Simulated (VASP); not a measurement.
# SbPt: single point with PBE

SbPt:

```xyz
2
Lattice="0.0000 2.7729 2.7729 2.7729 0.0000 2.7729 2.7729 2.7729 0.0000" Properties=species:S:1:pos:R:3 pbc="T T T"
Pt    0.0000    0.0000    0.0000
Sb    2.7729    2.7729    2.7729
```

```json
{
  "Program": "VASP 6.6.1",
  "Task": "single point",
  "Functional": "PBE",
  "Potentials or basis": "VASP PAW PBE potentials, release 64 (Pt, Sb)",
  "Cutoff": "500 eV",
  "k mesh": "6 × 6 × 6",
  "Occupations": "methfessel-paxton, width 0.0709 eV",
  "Spin": "no spin polarisation"
}
```

```json
{"Pressure": "-0.3 GPa", "Band gap on the k mesh": "zero (an odd number of electrons rules out a gap without spin polarisation)"}
```

Levels at points of the mesh, in eV from the Fermi level:
```
           k point  band 4  band 5  band 6  band 7  band 8  band 9  band 10  band 11
(0.00, 0.00, 0.00)   -3.21   -3.16   -3.16    1.27    1.27    1.27     4.59     8.04
(0.50, 0.00, 0.00)   -4.62   -2.50   -2.50   -2.05    4.21    4.59     4.59     5.62
(0.50, 0.50, 0.00)   -2.79   -2.19   -2.19   -1.57   -1.40   -1.40     0.96     7.31
```

It took 15 s on 1 thread of Intel(R) Xeon(R) Platinum 8259CL CPU @ 2.50GHz (Skylake/Cascade Lake) (shared host), peak memory 0.17 GiB.

Caveat: spin-orbit coupling is left out, which moves the levels of the heavy elements.
